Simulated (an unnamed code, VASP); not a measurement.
**Si3Ru4: VASP beside the unnamed code**

```
Si Ru
1.0
     4.75358    0.00000    0.00000
     0.00000    4.75358    0.00000
     0.00000    0.00000    4.75358
Si Ru
3 4
Direct
  0.50000 0.00000 0.00000
  0.00000 0.50000 0.00000
  0.00000 0.00000 0.50000
  0.00000 0.00000 0.00000
  0.00000 0.50000 0.50000
  0.50000 0.00000 0.50000
  0.50000 0.50000 0.00000
```

Alike in both runs: functional PBE; k mesh 4 × 4 × 4; occupations gaussian, width 0.2 eV; no spin polarisation.

The unnamed code relaxed the structure, and its values are those at the end. VASP's run is a single point on that final structure, the one shown.

|  | VASP | unnamed code |
| --- | --- | --- |
| version | VASP 6.6.1 | unnamed code |
| potentials or method | VASP PAW PBE potentials, release 64 (Si, Ru_pv), cutoff 500 eV | scalar-relativistic, plane waves, PAW |
| valence electrons in the cell | 68 | 76 |

The unnamed code gave:

```
gap on the k mesh at the Fermi level (eV) : none
pressure (GPa)                            : 0.5
```

Which values does VASP return?

gap on the k mesh at the Fermi level (eV): none; pressure (GPa): 0.6.

A gap of «none» marks a metal or a gap that the smearing closes. With one functional, cell and mesh, what is left measures potentials, basis and numerics. VASP's potentials hold 68 valence electrons a cell and the unnamed code's 76, so a difference there can come from the potentials and not from the codes.

How long it took:

- unnamed code: 6.5 s of wall time on 1 thread of an Intel Xeon Gold 6455B (Sapphire Rapids), started by `dft run input.yaml --threads 1 --pin off --max-ram 2560MiB --backend cpu --events-out ev --progress --plain --runs-dir out`.

Each time is that of a single run on a host shared with other jobs, which can slow it. The unnamed code's time covers its whole relaxation, of 4 steps. The unnamed code was a development build. These times show the scale of the cost.
